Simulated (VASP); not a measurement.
# SnSe2 in VASP: single point with PBE+D3(BJ)

Aim: the single point of SnSe2 with PBE+D3(BJ).

All numbers are computed with VASP 6.6.1; they aren't measurements. Logs are shortened: lines on timing, memory, paths and dates and some standing lists are left out, and cuts for length are marked.

## (1) The cell of the first run

The cell holds a slab with vacuum, 3 atoms: a = 3.789 Å, b = 3.789 Å, c = 24.540 Å, α = 90.00°, β = 90.00°, γ = 120.00°.

## (2) Single point, PBE+D3(BJ)

INCAR

```
SYSTEM = SnSe2
PREC = Accurate ; ENCUT = 400
EDIFF = 1E-6 ; ISMEAR = 0
SIGMA = 0.04 ; LREAL = .FALSE.
LASPH = .TRUE. ; NELM = 120
ALGO = Normal ; ISIF = 2
LWAVE = .FALSE. ; LCHARG = .TRUE.
LDIPOL = .TRUE. ; IDIPOL = 3
DIPOL = 0.5 0.5 0.376 ; GGA = PE
IVDW = 12 ; LELF = .TRUE.
LVHAR = .TRUE. ; LVACPOTAV = .TRUE.
NBANDS = 20 ; GGA_COMPAT = .FALSE.
NELMDL = -8
```

KPOINTS

```
Automatic mesh
0
G
  12 12 1
  0 0 0
```

POSCAR

```
SnSe2
1.0
    3.7891930090      0.0000000000      0.0000000000
   -1.8945965045      3.2815374056      0.0000000000
    0.0000000000      0.0000000000     24.5400000000
Se Sn
2 1
Direct
    0.3333333333      0.6666666667      0.3105300277
    0.6666666667      0.3333333333      0.4417454628
    0.0000000000      0.0000000000      0.3761238468
```

Potentials or basis: VASP PAW PBE potentials, release 64 (Se, Sn_d).

Started as:

```bash
$ cat potpaw_PBE.64/Se/POTCAR potpaw_PBE.64/Sn_d/POTCAR > POTCAR
$ mpirun -np 1 vasp_std > vasp.out
```

OUTCAR:

```text
SYSTEM = SnSe2
   PREC = Accurate
   ENCUT = 400
   EDIFF = 1E-6
   ISMEAR = 0
   LREAL = .FALSE.
   LASPH = .TRUE.
   NELM = 120
   ISIF = 2
   GGA = PE
   IVDW = 12
   NELMDL = -8
 IVDW          = 12

 ion  position               nearest neighbor table
   1  0.333  0.667  0.311-   3 2.72   3 2.72   3 2.72
   2  0.667  0.333  0.442-   3 2.72   3 2.72   3 2.72
   3  0.000  0.000  0.376-   1 2.72   1 2.72   1 2.72   2 2.72   2 2.72   2 2.72

  LATTYP: Found a hexagonal cell.
 ALAT       =     3.7891930090
 C/A-ratio  =     6.4763130149

  Lattice vectors:

 A1 = (   3.7891930090,   0.0000000000,   0.0000000000)
 A2 = (  -1.8945965045,   3.2815374056,   0.0000000000)
 A3 = (   0.0000000000,   0.0000000000,  24.5400000000)

Analysis of symmetry for initial positions (statically):
=====================================================================
 Subroutine PRICEL returns:
 Original cell was already a primitive cell.

 Routine SETGRP: Setting up the symmetry group for a
 hexagonal supercell.

 Subroutine GETGRP returns: Found  6 space group operations
 (whereof  6 operations were pure point group operations)
 out of a pool of 24 trial point group operations.

The static configuration has the point symmetry C_3v.

Analysis of symmetry for dynamics (positions and initial velocities):
=====================================================================
 Subroutine PRICEL returns:
 Original cell was already a primitive cell.

 Routine SETGRP: Setting up the symmetry group for a
 hexagonal supercell.

 Subroutine GETGRP returns: Found  6 space group operations
 (whereof  6 operations were pure point group operations)
 out of a pool of 24 trial point group operations.

The dynamic configuration has the point symmetry C_3v.

 Subroutine INISYM returns: Found  6 space group operations
 (whereof  6 operations are pure point group operations),
 and found     1 'primitive' translations

----------------------------------------------------------------------------------------

                                     Primitive cell

  volume of cell :     305.1397

  direct lattice vectors                    reciprocal lattice vectors
     3.789193009  0.000000000  0.000000000     0.263908436  0.152367606  0.000000000
    -1.894596504  3.281537406  0.000000000     0.000000000  0.304735213  0.000000000
     0.000000000  0.000000000 24.540000000     0.000000000  0.000000000  0.040749796

  length of vectors
     3.789193009  3.789193009 24.540000000     0.304735213  0.304735213  0.040749796

  position of ions in fractional coordinates (direct lattice)
     0.333333333  0.666666667  0.310530028
     0.666666667  0.333333333  0.441745463
     0.000000000  0.000000000  0.376123847

  ion indices of the primitive-cell ions
   primitive index   ion index
                 1           1
                 2           2
                 3           3

----------------------------------------------------------------------------------------

 KPOINTS: Automatic mesh

Automatic generation of k-mesh.
 Grid dimensions read from file:
 generate k-points for:   12   12    1

 Generating k-lattice:

  Cartesian coordinates                     Fractional coordinates (reciprocal lattice)
     0.021992370  0.012697301  0.000000000     0.083333333  0.000000000  0.000000000
     0.000000000  0.025394601  0.000000000     0.000000000  0.083333333  0.000000000
     0.000000000  0.000000000  0.040749796     0.000000000  0.000000000  1.000000000

  Length of vectors
     0.025394601  0.025394601  0.040749796

  Shift w.r.t. Gamma in fractional coordinates (k-lattice)
     0.000000000  0.000000000  0.000000000

 Subroutine IBZKPT returns following result:
 ===========================================

 Found     19 irreducible k-points:

 Following reciprocal coordinates:
            Coordinates               Weight
  0.000000  0.000000  0.000000      1.000000
  0.083333  0.000000  0.000000      6.000000
  0.166667  0.000000  0.000000      6.000000
  0.250000  0.000000  0.000000      6.000000
  0.333333  0.000000  0.000000      6.000000
  0.416667  0.000000  0.000000      6.000000
[... 11 lines left out ...]
  0.333333  0.250000  0.000000     12.000000
  0.333333  0.333333  0.000000      2.000000
   k-points           NKPTS =     19   k-points in BZ     NKDIM =     19   number of bands    NBANDS=     20
   number of dos      NEDOS =    301   number of ions     NIONS =      3
   total plane-waves  NPLWV = 125440
   dimension x,y,z NGX =    28 NGY =   28 NGZ =  160
   dimension x,y,z NGXF=    56 NGYF=   56 NGZF=  320
   ions per type =               2   1
   NGX,Y,Z   is equivalent  to a cutoff of  12.28, 12.28, 10.84 a.u.
   NGXF,Y,Z  is equivalent  to a cutoff of  24.57, 24.57, 21.68 a.u.
 SYSTEM =  SnSe2
   PREC   = accura    normal or accurate (medium, high low for compatibility)
   ISTART =      0    job   : 0-new  1-cont  2-samecut
   ICHARG =      2    charge: 1-file 2-atom 10-const
   ISPIN  =      1    spin polarized calculation?
   LNONCOLLINEAR =      F non collinear calculations
   LSORBIT =      F    spin-orbit coupling
   LASPH  =      T    aspherical Exc in radial PAW
   ENCUT  =  400.0 eV  29.40 Ry    5.42 a.u.   6.18  6.18 40.02*2*pi/ulx,y,z
   NELM   =    120;   NELMIN=  2; NELMDL= -8     # of ELM steps
   EDIFF  = 0.1E-05   stopping-criterion for ELM
   LREAL  =      F    real-space projection
   EDIFFG = 0.1E-04   stopping-criterion for IOM
   NSW    =      0    number of steps for IOM
   IBRION =     -1    ionic relax: 0-MD 1-quasi-New 2-CG
   NFREE  =      0    steps in history (QN), initial steepest desc. (CG)
   ISIF   =      2    stress and relaxation
   ISYM   =      2    0-nonsym 1-usesym 2-fastsym
   POTIM  = 0.5000    time-step for ionic-motion
   TEBEG  =    0.0;   TEEND  =   0.0 temperature during run
   PSTRESS=    0.0 pullay stress
   NELECT =      26.0000    total number of electrons
   NUPDOWN=      -1.0000    fix difference up-down
   EMIN   =  10.00;   EMAX   =-10.00  energy-range for DOS
   EFERMI =   0.00;   METHOD = LEGACY
   ISMEAR =     0;   SIGMA  =   0.04  broadening in eV -4-tet -1-fermi 0-gaus
   EFERMI_NEDOS =   21; number of points for ismear=-14 and -15
   IALGO  =     38    algorithm
   IMIX   =      4    mixing-type and parameters
     AMIX     =   0.40;   BMIX     =  1.00
     AMIX_MAG =   1.60;   BMIX_MAG =  1.00
  volume/ion in A,a.u.               =     101.71       686.39
  Fermi-wavevector in a.u.,A,eV,Ry     =   0.720388  1.361336  7.060862  0.518959
  Thomas-Fermi vector in A             =   1.809827
   LORBIT       =      0    0 simple, 1 ext, 2 COOP (PROOUT), +10 PAW based schemes
   GGA     = PE    functional components
   LHFCALC =     F    Hartree Fock is set to
   AEXX    =    0.0000 exact exchange contribution
   IVDW    =    12    specifies the selected vdW correction
   LEPSILON=     F    determine dielectric tensor
   LRPA    =     F    only Hartree local field effects (RPA)
 non-spin polarized calculation
 Gauss-broadening in eV      SIGMA  =   0.04
  energy-cutoff  :      400.00
  volume of cell :      305.14
 maximum number of plane-waves:      5568
 NGX is ok and might be reduce to    28
   NGX = 13   NGY = 13   NGZ = 81

 dipolmoment           0.000000      0.000000     -0.000000 electrons x Angstroem

 number of electron      25.9999989 magnetization

 dipolmoment           0.000000      0.000000      0.000100 electrons x Angstroem

 Free energy of the ion-electron system (eV)
  ---------------------------------------------------
  ext. energy  EPLUGINS =         0.00000000
  ---------------------------------------------------
  free energy    TOTEN  =       -11.83526216 eV

  energy without entropy =      -11.83526216  energy(sigma->0) =      -11.83526216

 E-fermi :  -3.0888     XC(G=0):  -2.8371

 val. band max:       -3.3454541962   @ k =   0.0833   0.0000   0.0000
 cond. band min:      -2.6105904012   @ k =   0.5000   0.0000   0.0000
 fundamental gap:      0.7348637949
 Fermi energy:        -3.0887608817

 k-point     1 :       0.0000    0.0000    0.0000
  band No.  band energies     occupation
      1     -24.5635      2.00000
      2     -24.5635      2.00000
      3     -24.5189      2.00000
      4     -24.5091      2.00000
      5     -24.5091      2.00000
      6     -16.9966      2.00000
[... 12 lines left out ...]
     19       2.1782      0.00000
     20       2.7372      0.00000

 k-point     2 :       0.0833    0.0000    0.0000
  band No.  band energies     occupation
      1     -24.5661      2.00000
      2     -24.5605      2.00000
      3     -24.5169      2.00000
      4     -24.5113      2.00000
      5     -24.5091      2.00000
      6     -16.9280      2.00000
[... 12 lines left out ...]
     19       2.3382      0.00000
     20       2.8620      0.00000

 k-point     3 :       0.1667    0.0000    0.0000
  band No.  band energies     occupation
      1     -24.5739      2.00000
      2     -24.5527      2.00000
      3     -24.5177      2.00000
      4     -24.5103      2.00000
      5     -24.5088      2.00000
      6     -16.7270      2.00000
[... 12 lines left out ...]
     19       2.7396      0.00000
     20       3.1931      0.00000

 k-point     4 :       0.2500    0.0000    0.0000
  band No.  band energies     occupation
      1     -24.5861      2.00000
      2     -24.5437      2.00000
      3     -24.5245      2.00000
      4     -24.5065      2.00000
      5     -24.5016      2.00000
      6     -16.4110      2.00000
[... 12 lines left out ...]
     19       3.2711      0.00000
     20       3.4217      0.00000

 k-point     5 :       0.3333    0.0000    0.0000
  band No.  band energies     occupation
      1     -24.5993      2.00000
      2     -24.5378      2.00000
      3     -24.5307      2.00000
      4     -24.5011      2.00000
      5     -24.4925      2.00000
      6     -16.0188      2.00000
[... 12 lines left out ...]
     19       3.4854      0.00000
     20       3.9140      0.00000

 k-point     6 :       0.4167    0.0000    0.0000
  band No.  band energies     occupation
      1     -24.6094      2.00000
      2     -24.5355      2.00000
      3     -24.5348      2.00000
      4     -24.4951      2.00000
      5     -24.4858      2.00000
      6     -15.6312      2.00000
[... 12 lines left out ...]
     19       4.2077      0.00000
     20       4.6770      0.00000

 k-point     7 :       0.5000    0.0000    0.0000
  band No.  band energies     occupation
      1     -24.6131      2.00000
      2     -24.5362      2.00000
      3     -24.5351      2.00000
      4     -24.4925      2.00000
      5     -24.4834      2.00000
      6     -15.4308      2.00000
[... 12 lines left out ...]
     19       5.1149      0.00000
     20       5.1970      0.00000
[... 162 lines left out ...]
 k-point    15 :       0.3333    0.1667    0.0000
  band No.  band energies     occupation
      1     -24.5982      2.00000
      2     -24.5474      2.00000
      3     -24.5281      2.00000
      4     -24.5022      2.00000
      5     -24.4848      2.00000
      6     -15.4965      2.00000
[... 12 lines left out ...]
     19       4.5036      0.00000
     20       4.9356      0.00000

 k-point    16 :       0.4167    0.1667    0.0000
  band No.  band energies     occupation
      1     -24.6003      2.00000
      2     -24.5477      2.00000
      3     -24.5289      2.00000
      4     -24.4991      2.00000
      5     -24.4845      2.00000
      6     -15.3057      2.00000
[... 12 lines left out ...]
     19       5.3366      0.00000
     20       5.3994      0.00000

 k-point    17 :       0.2500    0.2500    0.0000
  band No.  band energies     occupation
      1     -24.5910      2.00000
      2     -24.5538      2.00000
      3     -24.5234      2.00000
      4     -24.5078      2.00000
      5     -24.4850      2.00000
      6     -15.5151      2.00000
[... 12 lines left out ...]
     19       4.1672      0.00000
     20       4.5690      0.00000

 k-point    18 :       0.3333    0.2500    0.0000
  band No.  band energies     occupation
      1     -24.5881      2.00000
      2     -24.5598      2.00000
      3     -24.5213      2.00000
      4     -24.5063      2.00000
      5     -24.4853      2.00000
      6     -15.2327      2.00000
[... 12 lines left out ...]
     19       5.1137      0.00000
     20       5.2254      0.00000

 k-point    19 :       0.3333    0.3333    0.0000
  band No.  band energies     occupation
      1     -24.5744      2.00000
      2     -24.5743      2.00000
      3     -24.5130      2.00000
      4     -24.5130      2.00000
      5     -24.4861      2.00000
      6     -15.0489      2.00000
[... 12 lines left out ...]
     19       5.4136      0.00000
     20       5.4156      0.00000

------------------------ aborting loop because EDIFF is reached ----------------------------------------

 Edisp (eV)   -0.77103

 E8    (eV) :    -0.3597

  FORCE on cell =-STRESS in cart. coord.  units (eV):
  Direction    XX          YY          ZZ          XY          YZ          ZX
  --------------------------------------------------------------------------------------
  -------------------------------------------------------------------------------------
  Total       0.61495     0.61495     0.07350    -0.00000     0.00000     0.00000
  in kB       3.22888     3.22888     0.38594    -0.00000     0.00000     0.00000
  external pressure =        2.28 kB  Pullay stress =        0.00 kB

 VOLUME and BASIS-vectors are now :
 -----------------------------------------------------------------------------
  energy-cutoff  :      400.00
  volume of cell :      305.14
      direct lattice vectors                 reciprocal lattice vectors
     3.789193009  0.000000000  0.000000000     0.263908436  0.152367606  0.000000000
    -1.894596504  3.281537406  0.000000000     0.000000000  0.304735213  0.000000000
     0.000000000  0.000000000 24.540000000     0.000000000  0.000000000  0.040749796

 POSITION                                       TOTAL-FORCE (eV/Angst)
 -----------------------------------------------------------------------------------
     -0.00000      2.18769      7.62041         0.000000     -0.000000     -0.034734
      1.89460      1.09385     10.84043        -0.000000      0.000000      0.030346
      0.00000      0.00000      9.23008         0.000000      0.000000      0.004388
 -----------------------------------------------------------------------------------
    total drift:                               -0.000000     -0.000000     -0.001983

  FREE ENERGIE OF THE ION-ELECTRON SYSTEM (eV)
  ---------------------------------------------------
  free  energy   TOTEN  =       -12.6062942259 eV

  energy  without entropy=      -12.6062942259  energy(sigma->0) =      -12.60629423

 vacuum level on the upper side and lower side of the slab         2.536         2.534
```

It took 3.8 min on 1 thread of Intel Xeon (Emerald Rapids), shared host; peak memory 0.36 GiB.

Results:

```
Free energy                : -12.6063 eV
Largest force              : 0.035 eV/Å
Band gap on the k mesh     : 0.73 eV (least direct gap 1.11 eV)
Dispersion energy per atom : -0.257 eV
```

Forces in eV/Å, atoms in the order of the input:
```
Se   0.000  0.000 -0.035
Se   0.000  0.000  0.030
Sn   0.000  0.000  0.004
```

Levels at points of the mesh, in eV from the valence-band top:
| k point | band 11 | band 12 | band 13 | band 14 | band 15 | band 16 |
| --- | --- | --- | --- | --- | --- | --- |
| (0.00, 0.00, 0.00) | -0.45 | -0.06 | -0.06 | 1.66 | 3.18 | 4.67 |
| (0.50, 0.00, 0.00) | -2.22 | -0.86 | -0.38 | 0.73 | 4.05 | 5.21 |

Caveat: semilocal functionals underestimate gaps, and a narrow one can read as zero; spin-orbit coupling is left out, which moves the levels of the heavy elements.
